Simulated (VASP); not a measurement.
# AlNi3 (Pm-3m) in VASP: single point with r2SCAN

Aim: the single point of AlNi3 with r2SCAN.

Everything below comes from runs of VASP 6.6.1. Logs are shortened: lines on timing, memory, paths and dates and some standing lists are left out, and cuts for length are marked.

## 1. The cell of the first run

The structure is cubic, space group Pm-3m (No. 221). Conventional cell: a = 3.523 Å, b = 3.523 Å, c = 3.523 Å, α = 90.00°, β = 90.00°, γ = 90.00°. Al (site symmetry m-3m) has 12 Ni at 2.49 Å within 3.3 Å. Within 3.3 Å of Ni (site symmetry 4/mmm) lie 4 Al at 2.49 Å and 8 Ni at 2.49 Å.

## 2. Single point, r2SCAN, collinear spin, ferromagnetic start

The input, POSCAR:

```
AlNi3
1.0
    3.5230547267      0.0000000000      0.0000000000
    0.0000000000      3.5230547267      0.0000000000
    0.0000000000      0.0000000000      3.5230547267
Al Ni
1 3
Direct
    0.0000000000      0.0000000000      0.0000000000
    0.0000000000      0.5000000000      0.5000000000
    0.5000000000      0.0000000000      0.5000000000
    0.5000000000      0.5000000000      0.0000000000
```

The input, INCAR.step1:

```
ALGO = Normal ; EDIFF = 1E-5
ENCUT = 660 ; GGA = PE
GGA_COMPAT = F ; ISMEAR = 0
ISPIN = 2 ; LASPH = T
LCHARG = F ; LMAXMIX = 4
LREAL = F ; LWAVE = T
MAGMOM = 0 2 2 2 ; NBANDS = 28
NELM = 200 ; PREC = Accurate
SIGMA = 0.1
```

The input, INCAR.step2:

```
ALGO = Normal ; EDIFF = 1E-6
ENCUT = 660 ; GGA_COMPAT = F
ISIF = 2 ; ISMEAR = 0
ISPIN = 2 ; ISTART = 1
LASPH = T ; LCHARG = F
LMAXMIX = 4 ; LMIXTAU = T
LORBIT = 11 ; LREAL = F
LWAVE = F ; MAGMOM = 0 2 2 2
METAGGA = R2SCAN ; NBANDS = 28
NELM = 200 ; PREC = Accurate
SIGMA = 0.1
```

The input, KPOINTS:

```
k-points
0
Gamma
  6 6 6
```

Potentials or basis: VASP PAW PBE potentials, release 64 (Al, Ni).

Command:

```console
$ cat potpaw_PBE.64/Al/POTCAR potpaw_PBE.64/Ni/POTCAR > POTCAR
$ cp INCAR.step1 INCAR
$ mpirun -np 1 vasp_std > vasp.out
$ cp INCAR.step2 INCAR
$ mpirun -np 1 vasp_std > vasp.out
```

OUTCAR:

```text
EDIFF = 1E-6
   ENCUT = 660
   ISIF = 2
   ISMEAR = 0
   ISPIN = 2
   ISTART = 1
   LASPH = T
   LORBIT = 11
   LREAL = F
   METAGGA = R2SCAN
   NELM = 200
   PREC = Accurate

 ion  position               nearest neighbor table
   1  0.000  0.000  0.000-   2 2.49   3 2.49   4 2.49   2 2.49   3 2.49   2 2.49   4 2.49   2 2.49
                             3 2.49   4 2.49   3 2.49   4 2.49
   2  0.000  0.500  0.500-   1 2.49   3 2.49   4 2.49   1 2.49   4 2.49   1 2.49   3 2.49   1 2.49
                             3 2.49   4 2.49   4 2.49   3 2.49
   3  0.500  0.000  0.500-   1 2.49   2 2.49   4 2.49   1 2.49   4 2.49   2 2.49   4 2.49   4 2.49
                             1 2.49   2 2.49   1 2.49   2 2.49
   4  0.500  0.500  0.000-   1 2.49   2 2.49   3 2.49   2 2.49   3 2.49   1 2.49   3 2.49   3 2.49
                             1 2.49   2 2.49   2 2.49   1 2.49

  LATTYP: Found a simple cubic cell.
 ALAT       =     3.5230547267

  Lattice vectors:

 A1 = (   3.5230547267,   0.0000000000,   0.0000000000)
 A2 = (   0.0000000000,   3.5230547267,   0.0000000000)
 A3 = (   0.0000000000,   0.0000000000,   3.5230547267)

Analysis of symmetry for initial positions (statically):
=====================================================================
 Subroutine PRICEL returns:
 Original cell was already a primitive cell.

 Routine SETGRP: Setting up the symmetry group for a
 simple cubic supercell.

 Subroutine GETGRP returns: Found 48 space group operations
 (whereof 48 operations were pure point group operations)
 out of a pool of 48 trial point group operations.

The static configuration has the point symmetry O_h .

Analysis of symmetry for dynamics (positions and initial velocities):
=====================================================================
 Subroutine PRICEL returns:
 Original cell was already a primitive cell.

 Routine SETGRP: Setting up the symmetry group for a
 simple cubic supercell.

 Subroutine GETGRP returns: Found 48 space group operations
 (whereof 48 operations were pure point group operations)
 out of a pool of 48 trial point group operations.

The dynamic configuration has the point symmetry O_h .

Analysis of structural, dynamic, and magnetic symmetry:
=====================================================================
 Subroutine PRICEL returns:
[... 131 lines left out ...]
  Thomas-Fermi vector in A             =   2.603258
   LORBIT       =     11    0 simple, 1 ext, 2 COOP (PROOUT), +10 PAW based schemes
   METAGGA = R2SCAN    functional components
   LHFCALC =     F    Hartree Fock is set to
   AEXX    =    0.0000 exact exchange contribution
   IVDW    =     0    specifies the selected vdW correction
   LEPSILON=     F    determine dielectric tensor
   LRPA    =     F    only Hartree local field effects (RPA)
 spin polarized calculation
 Gauss-broadening in eV      SIGMA  =   0.10
  energy-cutoff  :      660.00
  volume of cell :       43.73
 maximum number of plane-waves:      1743
 NGX is ok and might be reduce to    30

 number of electron      32.9999962 magnetization       0.8505290

 Free energy of the ion-electron system (eV)
  ---------------------------------------------------
  ext. energy  EPLUGINS =         0.00000000
  ---------------------------------------------------
  free energy    TOTEN  =       -44.31587664 eV

  energy without entropy =      -44.30827851  energy(sigma->0) =      -44.31207757

 E-fermi :   9.8099     XC(G=0): -13.9467

 val. band max:        9.7904344843   @ k =   0.5000   0.3333   0.1667
 cond. band min:       9.8114682486   @ k =   0.0000   0.0000   0.0000
 fundamental gap:      0.0210337643
 Fermi energy:         9.8098509017

 spin component 1

 k-point     1 :       0.0000    0.0000    0.0000
  band No.  band energies     occupation
      1      -0.8418      1.00000
      2       5.0297      1.00000
      3       5.7184      1.00000
      4       5.7184      1.00000
      5       6.0506      1.00000
      6       6.0506      1.00000
[... 609 lines left out ...]
     27      31.2985      0.00000
     28      31.2985      0.00000
 Fermi energy:         9.8098509017

 spin component 2

 k-point     1 :       0.0000    0.0000    0.0000
  band No.  band energies     occupation
      1      -1.0209      1.00000
      2       5.0801      1.00000
      3       5.9648      1.00000
      4       5.9648      1.00000
      5       6.5783      1.00000
      6       6.5783      1.00000
[... 609 lines left out ...]
     27      31.2372      0.00000
     28      31.2372      0.00000

------------------------ aborting loop because EDIFF is reached ----------------------------------------

  FORCE on cell =-STRESS in cart. coord.  units (eV):
  Direction    XX          YY          ZZ          XY          YZ          ZX
  --------------------------------------------------------------------------------------
  -------------------------------------------------------------------------------------
  Total        0.1905685      0.1905685      0.1905685      0.0000000     -0.0000000     -0.0000000
  in kB        6.9823801      6.9823801      6.9823801      0.0000000     -0.0000000     -0.0000000
  external PRESSURE =       6.9823801 kB  Pullay stress =       0.0000000 kB

 VOLUME and BASIS-vectors are now :
 -----------------------------------------------------------------------------
  energy-cutoff  :      660.00
  volume of cell :       43.73
      direct lattice vectors                 reciprocal lattice vectors
     3.523054727  0.000000000  0.000000000     0.283844583  0.000000000  0.000000000
     0.000000000  3.523054727  0.000000000     0.000000000  0.283844583  0.000000000
     0.000000000  0.000000000  3.523054727     0.000000000  0.000000000  0.283844583

 POSITION                                       TOTAL-FORCE (eV/Angst)
 -----------------------------------------------------------------------------------
      0.00000      0.00000      0.00000         0.000000      0.000000      0.000000
      0.00000      1.76153      1.76153         0.000000      0.000000      0.000000
      1.76153      0.00000      1.76153         0.000000      0.000000      0.000000
      1.76153      1.76153      0.00000         0.000000      0.000000      0.000000
 -----------------------------------------------------------------------------------
    total drift:                                0.000000      0.000000     -0.000000

  FREE ENERGIE OF THE ION-ELECTRON SYSTEM (eV)
  ---------------------------------------------------
  free  energy   TOTEN  =       -44.3158766401 eV

  energy  without entropy=      -44.3082785069  energy(sigma->0) =      -44.31207757

 total charge

# of ion       s       p       d       tot
------------------------------------------
    1        0.413   0.417   0.000   0.829
    2        0.521   0.572   8.394   9.487
    3        0.521   0.572   8.394   9.487
    4        0.521   0.572   8.394   9.487
--------------------------------------------------
tot          1.976   2.132  25.182  29.290

 magnetization (x)

# of ion       s       p       d       tot
------------------------------------------
    1       -0.004  -0.016   0.000  -0.019
    2       -0.008  -0.029   0.359   0.322
    3       -0.008  -0.029   0.359   0.322
    4       -0.008  -0.029   0.359   0.322
--------------------------------------------------
tot         -0.028  -0.103   1.078   0.948
```

OUTCAR.step1:

```text
EDIFF = 1E-5
   ENCUT = 660
   GGA = PE
   ISMEAR = 0
[... 1486 lines left out ...]
      0.00000      0.00000      0.00000         0.000000      0.000000      0.000000
      0.00000      1.76153      1.76153         0.000000      0.000000      0.000000
      1.76153      0.00000      1.76153         0.000000      0.000000      0.000000
      1.76153      1.76153      0.00000         0.000000      0.000000      0.000000
 -----------------------------------------------------------------------------------
    total drift:                                0.000000      0.000000     -0.000000

  FREE ENERGIE OF THE ION-ELECTRON SYSTEM (eV)
  ---------------------------------------------------
  free  energy   TOTEN  =       -21.8698115605 eV

  energy  without entropy=      -21.8537392609  energy(sigma->0) =      -21.86177541
```

It took 4.2 min on 1 thread of Intel Xeon (Emerald Rapids), shared host; peak memory 0.23 GiB.

Results:

```yaml
Free_energy: -44.3159 eV
Pressure: 0.7 GPa
Net_moment: 0.85 μB per cell
Site_moments: Al -0.02; Ni +0.32 μB
Valence_electrons_inside_the_program's_atomic_spheres: Al 0.83; Ni 9.49
```

Levels at points of the mesh, in eV from the Fermi level:
Spin up:
| k point | band 14 | band 15 | band 16 | band 17 | band 18 | band 19 | band 20 | band 21 |
| --- | --- | --- | --- | --- | --- | --- | --- | --- |
| (0.00, 0.00, 0.00) | -0.39 | -0.39 | -0.39 | 0.91 | 0.91 | 0.91 | 6.84 | 6.84 |
| (0.50, 0.00, 0.00) | -1.45 | -1.32 | -0.77 | -0.39 | 5.84 | 5.84 | 5.86 | 5.86 |
| (0.50, 0.50, 0.00) | -1.44 | -1.33 | -1.22 | -0.78 | 0.67 | 0.67 | 8.59 | 8.59 |
| (0.50, 0.50, 0.50) | -1.33 | -1.33 | -0.54 | -0.54 | -0.54 | -0.28 | 3.78 | 4.20 |
Spin down:
| k point | band 13 | band 14 | band 15 | band 16 | band 17 | band 18 | band 19 | band 20 |
| --- | --- | --- | --- | --- | --- | --- | --- | --- |
| (0.00, 0.00, 0.00) | 0.00 | 0.52 | 0.52 | 0.52 | 0.72 | 0.72 | 0.72 | 7.00 |
| (0.50, 0.00, 0.00) | -0.96 | -0.94 | -0.94 | -0.50 | 0.52 | 5.86 | 5.86 | 5.90 |
| (0.50, 0.50, 0.00) | -1.36 | -1.26 | -0.94 | -0.58 | -0.48 | 1.23 | 1.23 | 8.61 |
| (0.50, 0.50, 0.50) | -1.46 | -1.05 | -1.05 | -0.44 | 0.21 | 0.21 | 0.21 | 3.91 |

Caveat: the PAW data sets were made with another functional, which shifts forces and pressure a little.
